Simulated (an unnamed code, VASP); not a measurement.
## Two plane-wave programs on B

```
B
1.0
     4.91219    0.00000    0.00000
    -2.45610    4.25412    0.00000
     0.00000    0.00000   31.56492
B
1
Direct
  0.87500 0.25000 0.70381
```

Alike in both runs: task single point; functional PBE; dispersion D3(BJ); k mesh 6 × 6 × 1; occupations gaussian, width 0.1 eV; collinear spin.

```csv
,VASP,unnamed code
version,VASP 6.6.1,unnamed code
potentials or method,"VASP PAW PBE potentials, release 64 (B)","scalar-relativistic, plane waves, PAW"
plane-wave cutoff (eV),420,600
valence electrons in the cell,3,3
```

The unnamed code gave:

* gap on the k mesh at the Fermi level (eV): none
* net moment per atom (μB): 1.00
* size of the moment on the site where the two differ most (μB): 0.92

Question: Estimate VASP's values.

Answer: gap on the k mesh at the Fermi level (eV): none; net moment per atom (μB): 1.00; size of the moment on the site where the two differ most (μB): 0.40.

Site moments also hang on the region over which each program counts them. A gap of «none» marks a metal or a gap that the smearing closes. The unnamed code's warnings: near symmetry operations not taken, stability check not made.

How long it took:

|  | VASP | unnamed code |
| --- | --- | --- |
| wall time | not given | 13 s |
| run on | 1 core | 4 threads |
| processor | AMD EPYC 9755 | Arm Neoverse V1 |
| launch command | `mpirun -np 1 vasp_std > vasp.out` | `dft run input.yaml --threads 4 --pin off --max-ram 8847MiB --backend cpu --events-out ev --progress --plain --runs-dir out` |

Each time is that of a single run on a host shared with other jobs, which can slow it. A time includes anything else that the run computed. The unnamed code was a development build. These times show the scale of the cost.
